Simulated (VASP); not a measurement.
# Ga3W (Pm-3m) in VASP: single point with PBE

Aim: the single point of Ga3W with PBE.

Everything below comes from runs of VASP 6.6.1. Logs are shortened: lines on timing, memory, paths and dates and some standing lists are left out, and cuts for length are marked.

**1. The cell of the first run**

Symmetry: Pm-3m, No. 221, cubic system. The conventional cell has a = 4.065 Å, b = 4.065 Å, c = 4.065 Å, α = 90.00°, β = 90.00°, γ = 90.00°. Within 3.8 Å of Ga (site symmetry 4/mmm) lie 8 Ga at 2.87 Å and 4 W at 2.87 Å. W (site symmetry m-3m) has 12 Ga at 2.87 Å within 3.8 Å.

**2. Single point, PBE**

INCAR reads:

```
SYSTEM = Ga3W
ALGO = Normal
EDIFF = 1E-6
ENCUT = 500
GGA = PE
GGA_COMPAT = .False.
ISIF = 2
ISMEAR = 0
LASPH = .True.
LCHARG = .False.
LREAL = .False.
LWAVE = .False.
NBANDS = 34
NELM = 120
PREC = Accurate
SIGMA = 0.1
```

KPOINTS reads:

```
k-points
0
Gamma
  4 4 4
  0 0 0
```

POSCAR reads:

```
Ga3W
1.0
    4.0651971057      0.0000000000      0.0000000000
    0.0000000000      4.0651971057      0.0000000000
    0.0000000000      0.0000000000      4.0651971057
Ga W
3 1
Direct
    0.0000000000      0.5000000000      0.5000000000
    0.5000000000      0.0000000000      0.5000000000
    0.5000000000      0.5000000000      0.0000000000
    0.0000000000      0.0000000000      0.0000000000
```

Potentials or basis: VASP PAW PBE potentials, release 64 (Ga_d, W_sv).

On the command line:

```console
$ cat potpaw_PBE.64/Ga_d/POTCAR potpaw_PBE.64/W_sv/POTCAR > POTCAR
$ mpirun -np 1 vasp_std > vasp.out
```

OUTCAR:

```text
SYSTEM = Ga3W
   EDIFF = 1E-6
   ENCUT = 500
   GGA = PE
   ISIF = 2
   ISMEAR = 0
   LASPH = .True.
   LREAL = .False.
   NELM = 120
   PREC = Accurate

 ion  position               nearest neighbor table
   1  0.000  0.500  0.500-   2 2.87   3 2.87   4 2.87   3 2.87   4 2.87   2 2.87   4 2.87   4 2.87
                             2 2.87   3 2.87   3 2.87   2 2.87
   2  0.500  0.000  0.500-   1 2.87   3 2.87   4 2.87   3 2.87   4 2.87   1 2.87   3 2.87   3 2.87
                             1 2.87   4 2.87   4 2.87   1 2.87
   3  0.500  0.500  0.000-   1 2.87   2 2.87   4 2.87   1 2.87   2 2.87   2 2.87   4 2.87   2 2.87
                             1 2.87   4 2.87   1 2.87   4 2.87
   4  0.000  0.000  0.000-   1 2.87   2 2.87   3 2.87   1 2.87   2 2.87   1 2.87   3 2.87   1 2.87
                             2 2.87   3 2.87   2 2.87   3 2.87

  LATTYP: Found a simple cubic cell.
 ALAT       =     4.0651971057

  Lattice vectors:

 A1 = (   4.0651971057,   0.0000000000,   0.0000000000)
 A2 = (   0.0000000000,   4.0651971057,   0.0000000000)
 A3 = (   0.0000000000,   0.0000000000,   4.0651971057)

Analysis of symmetry for initial positions (statically):
=====================================================================
 Subroutine PRICEL returns:
 Original cell was already a primitive cell.

 Routine SETGRP: Setting up the symmetry group for a
 simple cubic supercell.

 Subroutine GETGRP returns: Found 48 space group operations
 (whereof 48 operations were pure point group operations)
 out of a pool of 48 trial point group operations.

The static configuration has the point symmetry O_h .

Analysis of symmetry for dynamics (positions and initial velocities):
=====================================================================
 Subroutine PRICEL returns:
 Original cell was already a primitive cell.

 Routine SETGRP: Setting up the symmetry group for a
 simple cubic supercell.

 Subroutine GETGRP returns: Found 48 space group operations
 (whereof 48 operations were pure point group operations)
 out of a pool of 48 trial point group operations.

The dynamic configuration has the point symmetry O_h .

 Subroutine INISYM returns: Found 48 space group operations
 (whereof 48 operations are pure point group operations),
 and found     1 'primitive' translations

----------------------------------------------------------------------------------------

                                     Primitive cell

  volume of cell :      67.1807

  direct lattice vectors                    reciprocal lattice vectors
     4.065197106  0.000000000  0.000000000     0.245990532  0.000000000  0.000000000
     0.000000000  4.065197106  0.000000000     0.000000000  0.245990532  0.000000000
     0.000000000  0.000000000  4.065197106     0.000000000  0.000000000  0.245990532

  length of vectors
     4.065197106  4.065197106  4.065197106     0.245990532  0.245990532  0.245990532

  position of ions in fractional coordinates (direct lattice)
     0.000000000  0.500000000  0.500000000
     0.500000000  0.000000000  0.500000000
     0.500000000  0.500000000  0.000000000
     0.000000000  0.000000000  0.000000000

  ion indices of the primitive-cell ions
   primitive index   ion index
                 1           1
                 2           2
                 3           3
                 4           4

----------------------------------------------------------------------------------------

 KPOINTS: k-points

Automatic generation of k-mesh.
 Grid dimensions read from file:
 generate k-points for:    4    4    4

 Generating k-lattice:

  Cartesian coordinates                     Fractional coordinates (reciprocal lattice)
     0.061497633  0.000000000  0.000000000     0.250000000  0.000000000  0.000000000
     0.000000000  0.061497633  0.000000000     0.000000000  0.250000000  0.000000000
     0.000000000  0.000000000  0.061497633     0.000000000  0.000000000  0.250000000

  Length of vectors
     0.061497633  0.061497633  0.061497633

  Shift w.r.t. Gamma in fractional coordinates (k-lattice)
     0.000000000  0.000000000  0.000000000

 Subroutine IBZKPT returns following result:
 ===========================================

 Found     10 irreducible k-points:

 Following reciprocal coordinates:
            Coordinates               Weight
  0.000000  0.000000  0.000000      1.000000
  0.250000  0.000000  0.000000      6.000000
  0.500000  0.000000  0.000000      3.000000
  0.250000  0.250000  0.000000     12.000000
  0.500000  0.250000  0.000000     12.000000
  0.500000  0.500000  0.000000      3.000000
  0.250000  0.250000  0.250000      8.000000
  0.500000  0.250000  0.250000     12.000000
  0.500000  0.500000  0.250000      6.000000
  0.500000  0.500000  0.500000      1.000000
   k-points           NKPTS =     10   k-points in BZ     NKDIM =     10   number of bands    NBANDS=     34
   number of dos      NEDOS =    301   number of ions     NIONS =      4
   total plane-waves  NPLWV =  27000
   dimension x,y,z NGX =    30 NGY =   30 NGZ =   30
   dimension x,y,z NGXF=    60 NGYF=   60 NGZF=   60
   ions per type =               3   1
   NGX,Y,Z   is equivalent  to a cutoff of  12.27, 12.27, 12.27 a.u.
   NGXF,Y,Z  is equivalent  to a cutoff of  24.54, 24.54, 24.54 a.u.
 SYSTEM =  Ga3W
   PREC   = accura    normal or accurate (medium, high low for compatibility)
   ISTART =      0    job   : 0-new  1-cont  2-samecut
   ICHARG =      2    charge: 1-file 2-atom 10-const
   ISPIN  =      1    spin polarized calculation?
   LNONCOLLINEAR =      F non collinear calculations
   LSORBIT =      F    spin-orbit coupling
   LASPH  =      T    aspherical Exc in radial PAW
   ENCUT  =  500.0 eV  36.75 Ry    6.06 a.u.   7.41  7.41  7.41*2*pi/ulx,y,z
   NELM   =    120;   NELMIN=  2; NELMDL= -5     # of ELM steps
   EDIFF  = 0.1E-05   stopping-criterion for ELM
   LREAL  =      F    real-space projection
   EDIFFG = 0.1E-04   stopping-criterion for IOM
   NSW    =      0    number of steps for IOM
   IBRION =     -1    ionic relax: 0-MD 1-quasi-New 2-CG
   NFREE  =      0    steps in history (QN), initial steepest desc. (CG)
   ISIF   =      2    stress and relaxation
   ISYM   =      2    0-nonsym 1-usesym 2-fastsym
   POTIM  = 0.5000    time-step for ionic-motion
   TEBEG  =    0.0;   TEEND  =   0.0 temperature during run
   PSTRESS=    0.0 pullay stress
   NELECT =      53.0000    total number of electrons
   NUPDOWN=      -1.0000    fix difference up-down
   EMIN   =  10.00;   EMAX   =-10.00  energy-range for DOS
   EFERMI =   0.00;   METHOD = LEGACY
   ISMEAR =     0;   SIGMA  =   0.10  broadening in eV -4-tet -1-fermi 0-gaus
   EFERMI_NEDOS =   21; number of points for ismear=-14 and -15
   IALGO  =     38    algorithm
   IMIX   =      4    mixing-type and parameters
     AMIX     =   0.40;   BMIX     =  1.00
     AMIX_MAG =   1.60;   BMIX_MAG =  1.00
  volume/ion in A,a.u.               =      16.80       113.34
  Fermi-wavevector in a.u.,A,eV,Ry     =   1.512697  2.858582 31.133547  2.288251
  Thomas-Fermi vector in A             =   2.622586
   LORBIT       =      0    0 simple, 1 ext, 2 COOP (PROOUT), +10 PAW based schemes
   GGA     = PE    functional components
   LHFCALC =     F    Hartree Fock is set to
   AEXX    =    0.0000 exact exchange contribution
   IVDW    =     0    specifies the selected vdW correction
   LEPSILON=     F    determine dielectric tensor
   LRPA    =     F    only Hartree local field effects (RPA)
 non-spin polarized calculation
 Gauss-broadening in eV      SIGMA  =   0.10
  energy-cutoff  :      500.00
  volume of cell :       67.18
 maximum number of plane-waves:      1743
 NGX is ok and might be reduce to    30

 number of electron      53.0000078 magnetization

 Free energy of the ion-electron system (eV)
  ---------------------------------------------------
  ext. energy  EPLUGINS =         0.00000000
  ---------------------------------------------------
  free energy    TOTEN  =       -20.16920014 eV

  energy without entropy =      -20.12733040  energy(sigma->0) =      -20.14826527

 E-fermi :   7.9752     XC(G=0): -12.0701

 val. band max:        7.9117218328   @ k =   0.5000   0.5000   0.0000
 cond. band min:       7.9896175036   @ k =   0.5000   0.2500   0.2500
 fundamental gap:      0.0778956707
 Fermi energy:         7.9751518106

 k-point     1 :       0.0000    0.0000    0.0000
  band No.  band energies     occupation
      1     -66.3888      2.00000
      2     -30.5834      2.00000
      3     -30.5834      2.00000
      4     -30.5834      2.00000
      5      -7.6011      2.00000
      6      -7.5597      2.00000
[... 26 lines left out ...]
     33      12.5378      0.00000
     34      12.5378      0.00000

 k-point     2 :       0.2500    0.0000    0.0000
  band No.  band energies     occupation
      1     -66.3887      2.00000
      2     -30.5907      2.00000
      3     -30.5830      2.00000
      4     -30.5830      2.00000
      5      -7.5478      2.00000
      6      -7.5444      2.00000
[... 26 lines left out ...]
     33      12.7827      0.00000
     34      13.1077      0.00000

 k-point     3 :       0.5000    0.0000    0.0000
  band No.  band energies     occupation
      1     -66.3886      2.00000
      2     -30.5978      2.00000
      3     -30.5826      2.00000
      4     -30.5826      2.00000
      5      -7.5273      2.00000
      6      -7.4720      2.00000
[... 26 lines left out ...]
     33      11.1448      0.00000
     34      15.1540      0.00000

 k-point     4 :       0.2500    0.2500    0.0000
  band No.  band energies     occupation
      1     -66.3886      2.00000
      2     -30.5903      2.00000
      3     -30.5898      2.00000
      4     -30.5826      2.00000
      5      -7.5143      2.00000
      6      -7.5043      2.00000
[... 26 lines left out ...]
     33      13.2014      0.00000
     34      13.7050      0.00000

 k-point     5 :       0.5000    0.2500    0.0000
  band No.  band energies     occupation
      1     -66.3885      2.00000
      2     -30.5970      2.00000
      3     -30.5894      2.00000
      4     -30.5822      2.00000
      5      -7.4801      2.00000
      6      -7.4442      2.00000
[... 26 lines left out ...]
     33      13.6182      0.00000
     34      14.4252      0.00000

 k-point     6 :       0.5000    0.5000    0.0000
  band No.  band energies     occupation
      1     -66.3884      2.00000
      2     -30.5961      2.00000
      3     -30.5961      2.00000
      4     -30.5818      2.00000
      5      -7.4286      2.00000
      6      -7.4286      2.00000
[... 26 lines left out ...]
     33      14.2653      0.00000
     34      14.4743      0.00000

 k-point     7 :       0.2500    0.2500    0.2500
  band No.  band energies     occupation
      1     -66.3885      2.00000
      2     -30.5898      2.00000
      3     -30.5892      2.00000
      4     -30.5892      2.00000
      5      -7.5195      2.00000
      6      -7.4544      2.00000
[... 26 lines left out ...]
     33      13.4395      0.00000
     34      14.4047      0.00000

 k-point     8 :       0.5000    0.2500    0.2500
  band No.  band energies     occupation
      1     -66.3884      2.00000
      2     -30.5961      2.00000
      3     -30.5890      2.00000
      4     -30.5885      2.00000
      5      -7.4862      2.00000
      6      -7.4294      2.00000
[... 26 lines left out ...]
     33      13.1848      0.00000
     34      15.0766      0.00000

 k-point     9 :       0.5000    0.5000    0.2500
  band No.  band energies     occupation
      1     -66.3883      2.00000
      2     -30.5953      2.00000
      3     -30.5953      2.00000
      4     -30.5881      2.00000
      5      -7.4517      2.00000
      6      -7.4517      2.00000
[... 26 lines left out ...]
     33      14.7769      0.00000
     34      16.0336      0.00000

 k-point    10 :       0.5000    0.5000    0.5000
  band No.  band energies     occupation
      1     -66.3883      2.00000
      2     -30.5944      2.00000
      3     -30.5944      2.00000
      4     -30.5944      2.00000
      5      -7.4836      2.00000
      6      -7.4836      2.00000
[... 26 lines left out ...]
     33      18.0419      0.00000
     34      18.0425      0.00000

------------------------ aborting loop because EDIFF is reached ----------------------------------------

  FORCE on cell =-STRESS in cart. coord.  units (eV):
  Direction    XX          YY          ZZ          XY          YZ          ZX
  --------------------------------------------------------------------------------------
  -------------------------------------------------------------------------------------
  Total       -2.8222467     -2.8222467     -2.8222467      0.0000000      0.0000000     -0.0000000
  in kB      -67.3070771    -67.3070771    -67.3070771      0.0000000      0.0000000     -0.0000000
  external PRESSURE =     -67.3070771 kB  Pullay stress =       0.0000000 kB

 VOLUME and BASIS-vectors are now :
 -----------------------------------------------------------------------------
  energy-cutoff  :      500.00
  volume of cell :       67.18
      direct lattice vectors                 reciprocal lattice vectors
     4.065197106  0.000000000  0.000000000     0.245990532  0.000000000  0.000000000
     0.000000000  4.065197106  0.000000000     0.000000000  0.245990532  0.000000000
     0.000000000  0.000000000  4.065197106     0.000000000  0.000000000  0.245990532

 POSITION                                       TOTAL-FORCE (eV/Angst)
 -----------------------------------------------------------------------------------
      0.00000      2.03260      2.03260         0.000000      0.000000      0.000000
      2.03260      0.00000      2.03260         0.000000      0.000000      0.000000
      2.03260      2.03260      0.00000         0.000000      0.000000      0.000000
      0.00000      0.00000      0.00000         0.000000      0.000000      0.000000
 -----------------------------------------------------------------------------------
    total drift:                                0.000000      0.000000     -0.000000

  FREE ENERGIE OF THE ION-ELECTRON SYSTEM (eV)
  ---------------------------------------------------
  free  energy   TOTEN  =       -20.1692001444 eV

  energy  without entropy=      -20.1273304024  energy(sigma->0) =      -20.14826527
```

Run time: 42 s. Hardware: 1 thread of Intel Xeon 8259CL, shared host; peak memory 0.17 GiB.

What came out:

```yaml
Free_energy: -20.1692 eV
Pressure: -6.7 GPa
Band_gap_on_the_k_mesh: zero (an odd number of electrons rules out a gap without spin polarisation)
```

Caveat: the k points lie up to 0.39 Å⁻¹ apart, too coarse for converged energies and pressures of a metal; spin-orbit coupling is left out, which moves the levels of the heavy elements.

The gap in the log of VASP goes by the Fermi energy; the results here count the filled bands.